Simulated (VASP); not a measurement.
# SrSiNi (P-6m2) in VASP: a series of runs

The runs below take SrSiNi through single point, with LDA.

All numbers are computed with VASP 6.6.1; they aren't measurements. Logs are shortened: lines on timing, memory, paths and dates and some standing lists are left out, and cuts for length are marked.

## 1. The cell of the first run

The structure is hexagonal, space group P-6m2 (No. 187). Conventional cell: a = 3.985 Å, b = 3.985 Å, c = 4.756 Å, α = 90.00°, β = 90.00°, γ = 120.00°. Within 4.4 Å of Sr (site symmetry -6m2) lie 6 Si at 3.31 Å and 6 Ni at 3.31 Å and 6 Sr at 3.99 Å. Si (site symmetry -6m2) has 3 Ni at 2.30 Å within 3.0 Å. Within 3.0 Å of Ni (site symmetry -6m2) lie 3 Si at 2.30 Å.

## 2. Single point, LDA, collinear spin, ferromagnetic start

Input file INCAR:

```
ALGO = Normal
EDIFF = 1E-6
ENCUT = 600
GGA_COMPAT = False
ISIF = 2
ISMEAR = -1
ISPIN = 2
LASPH = True
LCHARG = False
LMAXMIX = 4
LORBIT = 11
LREAL = False
LWAVE = False
MAGMOM = 0 0 1.5
NBANDS = 23
NELM = 200
PREC = Accurate
SIGMA = 0.05
```

Input file KPOINTS:

```
k-points
0
Gamma
  10 10 7
```

Input file POSCAR:

```
SrSiNi
1.0
    3.9850150000      0.0000000000      0.0000000000
   -1.9925075000      3.4511242245      0.0000000000
    0.0000000000      0.0000000000      4.7559830000
Sr Si Ni
1 1 1
Direct
    0.0000000000      0.0000000000      0.0000000000
    0.3333333333      0.6666666667      0.5000000000
    0.6666666667      0.3333333333      0.5000000000
```

Potentials or basis: VASP PAW LDA potentials, release 64 (Sr_sv, Si, Ni).

Launch:

```console
$ cat potpaw_LDA.64/Sr_sv/POTCAR potpaw_LDA.64/Si/POTCAR potpaw_LDA.64/Ni/POTCAR > POTCAR
$ mpirun -np 1 vasp_std > vasp.out
```

OUTCAR:

```text
EDIFF = 1E-6
   ENCUT = 600
   ISIF = 2
   ISMEAR = -1
   ISPIN = 2
   LASPH = True
   LORBIT = 11
   LREAL = False
   NELM = 200
   PREC = Accurate

 ion  position               nearest neighbor table
   1  0.000  0.000  0.000-   2 3.31   3 3.31   2 3.31   3 3.31   3 3.31   3 3.31   2 3.31   2 3.31
                             3 3.31   3 3.31   2 3.31   2 3.31
   2  0.333  0.667  0.500-   3 2.30   3 2.30   3 2.30   1 3.31   1 3.31   1 3.31   1 3.31   1 3.31
                             1 3.31
   3  0.667  0.333  0.500-   2 2.30   2 2.30   2 2.30   1 3.31   1 3.31   1 3.31   1 3.31   1 3.31
                             1 3.31

  LATTYP: Found a hexagonal cell.
 ALAT       =     3.9850150000
 C/A-ratio  =     1.1934667749

  Lattice vectors:

 A1 = (   3.9850150000,   0.0000000000,   0.0000000000)
 A2 = (  -1.9925075000,   3.4511242245,   0.0000000000)
 A3 = (   0.0000000000,   0.0000000000,   4.7559830000)

Analysis of symmetry for initial positions (statically):
=====================================================================
 Subroutine PRICEL returns:
 Original cell was already a primitive cell.

 Routine SETGRP: Setting up the symmetry group for a
 hexagonal supercell.

 Subroutine GETGRP returns: Found 12 space group operations
 (whereof 12 operations were pure point group operations)
 out of a pool of 24 trial point group operations.

The static configuration has the point symmetry D_3h.

Analysis of symmetry for dynamics (positions and initial velocities):
=====================================================================
 Subroutine PRICEL returns:
 Original cell was already a primitive cell.

 Routine SETGRP: Setting up the symmetry group for a
 hexagonal supercell.

 Subroutine GETGRP returns: Found 12 space group operations
 (whereof 12 operations were pure point group operations)
 out of a pool of 24 trial point group operations.

The dynamic configuration has the point symmetry D_3h.

Analysis of structural, dynamic, and magnetic symmetry:
=====================================================================
 Subroutine PRICEL returns:
 Original cell was already a primitive cell.

 Routine SETGRP: Setting up the symmetry group for a
 hexagonal supercell.

 Subroutine GETGRP returns: Found 12 space group operations
 (whereof 12 operations were pure point group operations)
 out of a pool of 24 trial point group operations.

The overall configuration has the point symmetry D_3h.

 Subroutine INISYM returns: Found 12 space group operations
 (whereof 12 operations are pure point group operations),
 and found     1 'primitive' translations

----------------------------------------------------------------------------------------

                                     Primitive cell

  volume of cell :      65.4080

  direct lattice vectors                    reciprocal lattice vectors
     3.985015000  0.000000000  0.000000000     0.250940084  0.144880325  0.000000000
    -1.992507500  3.451124225  0.000000000     0.000000000  0.289760650  0.000000000
     0.000000000  0.000000000  4.755983000     0.000000000  0.000000000  0.210261475

  length of vectors
     3.985015000  3.985015000  4.755983000     0.289760650  0.289760650  0.210261475

  position of ions in fractional coordinates (direct lattice)
     0.000000000  0.000000000  0.000000000
     0.333333333  0.666666667  0.500000000
     0.666666667  0.333333333  0.500000000

  ion indices of the primitive-cell ions
   primitive index   ion index
                 1           1
                 2           2
                 3           3

----------------------------------------------------------------------------------------

 KPOINTS: k-points

Automatic generation of k-mesh.
 Grid dimensions read from file:
 generate k-points for:   10   10    7

 Generating k-lattice:

  Cartesian coordinates                     Fractional coordinates (reciprocal lattice)
     0.025094008  0.014488033  0.000000000     0.100000000  0.000000000  0.000000000
     0.000000000  0.028976065  0.000000000     0.000000000  0.100000000  0.000000000
     0.000000000  0.000000000  0.030037354     0.000000000  0.000000000  0.142857143

  Length of vectors
     0.028976065  0.028976065  0.030037354

  Shift w.r.t. Gamma in fractional coordinates (k-lattice)
     0.000000000  0.000000000  0.000000000

 Subroutine IBZKPT returns following result:
 ===========================================

 Found     56 irreducible k-points:

 Following reciprocal coordinates:
            Coordinates               Weight
  0.000000  0.000000  0.000000      1.000000
  0.100000 -0.000000  0.000000      6.000000
  0.200000 -0.000000  0.000000      6.000000
  0.300000  0.000000  0.000000      6.000000
  0.400000 -0.000000  0.000000      6.000000
  0.500000 -0.000000  0.000000      3.000000
[... 16 lines left out ...]
  0.300000  0.100000  0.142857     24.000000
  0.400000  0.100000  0.142857     24.000000
 [... further k-points ...]
   k-points           NKPTS =     56   k-points in BZ     NKDIM =     56   number of bands    NBANDS=     23
   number of dos      NEDOS =    301   number of ions     NIONS =      3
   total plane-waves  NPLWV =  40960
   dimension x,y,z NGX =    32 NGY =   32 NGZ =   40
   dimension x,y,z NGXF=    64 NGYF=   64 NGZF=   80
   ions per type =               1   1   1
   NGX,Y,Z   is equivalent  to a cutoff of  13.35, 13.35, 13.98 a.u.
   NGXF,Y,Z  is equivalent  to a cutoff of  26.70, 26.70, 27.96 a.u.
 SYSTEM =  unknown system
   PREC   = accura    normal or accurate (medium, high low for compatibility)
   ISTART =      0    job   : 0-new  1-cont  2-samecut
   ICHARG =      2    charge: 1-file 2-atom 10-const
   ISPIN  =      2    spin polarized calculation?
   LNONCOLLINEAR =      F non collinear calculations
   LSORBIT =      F    spin-orbit coupling
   LASPH  =      T    aspherical Exc in radial PAW
   ENCUT  =  600.0 eV  44.10 Ry    6.64 a.u.   7.96  7.96  9.50*2*pi/ulx,y,z
   NELM   =    200;   NELMIN=  2; NELMDL= -5     # of ELM steps
   EDIFF  = 0.1E-05   stopping-criterion for ELM
   LREAL  =      F    real-space projection
   EDIFFG = 0.1E-04   stopping-criterion for IOM
   NSW    =      0    number of steps for IOM
   IBRION =     -1    ionic relax: 0-MD 1-quasi-New 2-CG
   NFREE  =      0    steps in history (QN), initial steepest desc. (CG)
   ISIF   =      2    stress and relaxation
   ISYM   =      2    0-nonsym 1-usesym 2-fastsym
   POTIM  = 0.5000    time-step for ionic-motion
   TEBEG  =    0.0;   TEEND  =   0.0 temperature during run
   PSTRESS=    0.0 pullay stress
   NELECT =      24.0000    total number of electrons
   NUPDOWN=      -1.0000    fix difference up-down
   EMIN   =  10.00;   EMAX   =-10.00  energy-range for DOS
   EFERMI =   0.00;   METHOD = LEGACY
   ISMEAR =    -1;   SIGMA  =   0.05  broadening in eV -4-tet -1-fermi 0-gaus
   EFERMI_NEDOS =   21; number of points for ismear=-14 and -15
   IALGO  =     38    algorithm
   IMIX   =      4    mixing-type and parameters
     AMIX     =   0.40;   BMIX     =  1.00
     AMIX_MAG =   1.60;   BMIX_MAG =  1.00
  volume/ion in A,a.u.               =      21.80       147.13
  Fermi-wavevector in a.u.,A,eV,Ry     =   1.172020  2.214796 18.689378  1.373631
  Thomas-Fermi vector in A             =   2.308455
   LORBIT       =     11    0 simple, 1 ext, 2 COOP (PROOUT), +10 PAW based schemes
   GGA     = CA    functional components
   LHFCALC =     F    Hartree Fock is set to
   AEXX    =    0.0000 exact exchange contribution
   IVDW    =     0    specifies the selected vdW correction
   LEPSILON=     F    determine dielectric tensor
   LRPA    =     F    only Hartree local field effects (RPA)
 spin polarized calculation
  energy-cutoff  :      600.00
  volume of cell :       65.41
 maximum number of plane-waves:      2203
 NGX is ok and might be reduce to    32

 number of electron      23.9999999 magnetization       0.0007071

 number of electron      23.9999999 magnetization      -0.0012153

 Free energy of the ion-electron system (eV)
  ---------------------------------------------------
  ext. energy  EPLUGINS =         0.00000000
  ---------------------------------------------------
  free energy    TOTEN  =       -15.74381059 eV

  energy without entropy =      -15.71896467  energy(sigma->0) =      -15.73138763

 E-fermi :   4.4633     XC(G=0): -10.0990

 val. band max:        4.4626155433   @ k =   0.3000   0.1000   0.4286
 cond. band min:       4.4711013862   @ k =   0.4000   0.1000   0.2857
 fundamental gap:      0.0084858428
 Fermi energy:         4.4632994854

 spin component 1

 k-point     1 :       0.0000    0.0000    0.0000
  band No.  band energies     occupation
      1     -30.3360      1.00000
      2     -12.4444      1.00000
      3     -12.3818      1.00000
      4     -12.3818      1.00000
      5      -4.3183      1.00000
      6       1.6991      1.00000
[... 613 lines left out ...]
     22      14.7202      0.00000
     23      15.0763      0.00000

 [... further k-points ...]

 spin component 2

 k-point     1 :       0.0000    0.0000    0.0000
  band No.  band energies     occupation
      1     -30.3360      1.00000
      2     -12.4444      1.00000
      3     -12.3819      1.00000
      4     -12.3819      1.00000
      5      -4.3184      1.00000
      6       1.6984      1.00000
[... 613 lines left out ...]
     22      14.7201      0.00000
     23      15.0762      0.00000

 [... further k-points ...]

------------------------ aborting loop because EDIFF is reached ----------------------------------------

  FORCE on cell =-STRESS in cart. coord.  units (eV):
  Direction    XX          YY          ZZ          XY          YZ          ZX
  --------------------------------------------------------------------------------------
  -------------------------------------------------------------------------------------
  Total       -2.0633500     -2.0633500     -1.7233200      0.0000000      0.0000000      0.0000000
  in kB      -50.5420258    -50.5420258    -42.2129461      0.0000000      0.0000000      0.0000000
  external PRESSURE =     -47.7656659 kB  Pullay stress =       0.0000000 kB

 VOLUME and BASIS-vectors are now :
 -----------------------------------------------------------------------------
  energy-cutoff  :      600.00
  volume of cell :       65.41
      direct lattice vectors                 reciprocal lattice vectors
     3.985015000  0.000000000  0.000000000     0.250940084  0.144880325  0.000000000
    -1.992507500  3.451124225  0.000000000     0.000000000  0.289760650  0.000000000
     0.000000000  0.000000000  4.755983000     0.000000000  0.000000000  0.210261475

 POSITION                                       TOTAL-FORCE (eV/Angst)
 -----------------------------------------------------------------------------------
      0.00000      0.00000      0.00000        -0.000000      0.000000      0.000000
     -0.00000      2.30075      2.37799         0.000000      0.000000      0.000000
      1.99251      1.15037      2.37799        -0.000000      0.000000      0.000000
 -----------------------------------------------------------------------------------
    total drift:                                0.000001     -0.000000      0.000000

  FREE ENERGIE OF THE ION-ELECTRON SYSTEM (eV)
  ---------------------------------------------------
  free  energy   TOTEN  =       -15.7438105887 eV

  energy  without entropy=      -15.7189646670  energy(sigma->0) =      -15.73138763

 total charge

# of ion       s       p       d       tot
------------------------------------------
    1        2.028   5.767   0.222   8.017
    2        0.795   0.860   0.000   1.656
    3        0.540   0.402   8.409   9.350
--------------------------------------------------
tot          3.363   7.030   8.630  19.023

 magnetization (x)

# of ion       s       p       d       tot
------------------------------------------
    1        0.000  -0.000  -0.000  -0.000
    2       -0.000  -0.000   0.000  -0.000
    3       -0.000  -0.000  -0.000  -0.000
--------------------------------------------------
tot          0.000  -0.000  -0.000  -0.000
```

It took 2.1 min on 1 thread of Intel Xeon 6975P-C (Granite Rapids), shared host; peak memory 0.3 GiB.

What came out:

| Item | Value |
| --- | --- |
| Free energy | -15.7438 eV |
| Pressure | -4.8 GPa |
| Band gap on the k mesh | zero (filled and empty bands overlap) |
| Net moment | 0.00 μB per cell |
| Valence electrons inside the program's atomic spheres | Sr 8.02; Si 1.66; Ni 9.35 |

Stress tensor (GPa, compression positive):
```
-5.05  0.00  0.00
 0.00 -5.05  0.00
 0.00  0.00 -4.22
```

Caveat: the cell stands under tension; the moments typed at the start vanished in this run.

## 3. Single point, LDA, collinear spin, ferromagnetic start

Input file INCAR:

```
SYSTEM = SrSiNi
ALGO = Normal ; EDIFF = 1E-6
ENCUT = 600 ; GGA = CA
GGA_COMPAT = .False. ; ISIF = 2
ISMEAR = -1 ; ISPIN = 2
LASPH = .True. ; LCHARG = .False.
LMAXMIX = 4 ; LORBIT = 11
LREAL = .False. ; LWAVE = .False.
MAGMOM = 0 0 1.5 ; NBANDS = 23
NELM = 200 ; PREC = Accurate
SIGMA = 0.05
```

Input file KPOINTS:

```
k-points
0
Gamma
  10 10 7
  0 0 0
```

POSCAR is that of step 2.

Potentials or basis: VASP PAW LDA potentials, release 64 (Sr_sv, Si, Ni).

Launch:

```console
$ cat potpaw_LDA.64/Sr_sv/POTCAR potpaw_LDA.64/Si/POTCAR potpaw_LDA.64/Ni/POTCAR > POTCAR
$ mpirun -np 1 vasp_std > vasp.out
```

Wall time 2 min (1 thread of Intel Xeon 6975P-C (Granite Rapids), shared host); peak memory 0.3 GiB.

It converged, with:

| Property | Result |
| --- | --- |
| Free energy | -15.7438 eV |
| Pressure | -4.8 GPa |
| Band gap on the k mesh | zero (filled and empty bands overlap) |
| Net moment | 0.00 μB per cell |
| Valence electrons inside the program's atomic spheres | Sr 8.02; Si 1.66; Ni 9.35 |

Stress tensor (GPa, compression positive):
```
-5.05  0.00  0.00
 0.00 -5.05  0.00
 0.00  0.00 -4.22
```

Levels at points of the mesh, in eV from the Fermi level:
Spin up:
| k point | band 10 | band 11 | band 12 | band 13 | band 14 | band 15 |
| --- | --- | --- | --- | --- | --- | --- |
| (0.00, 0.00, 0.00) | -1.49 | -0.77 | 1.04 | 1.83 | 1.83 | 4.01 |
| (0.50, 0.00, 0.00) | -1.64 | -1.63 | 0.06 | 0.41 | 1.37 | 3.67 |
Spin down:
| k point | band 9 | band 10 | band 11 | band 12 | band 13 | band 14 | band 15 | band 16 |
| --- | --- | --- | --- | --- | --- | --- | --- | --- |
| (0.00, 0.00, 0.00) | -1.50 | -1.50 | -0.77 | 1.04 | 1.83 | 1.83 | 4.01 | 5.17 |
| (0.50, 0.00, 0.00) | -1.84 | -1.64 | -1.63 | 0.06 | 0.41 | 1.37 | 3.67 | 4.49 |

Caveat: the cell stands under tension; the moments typed at the start vanished in this run.
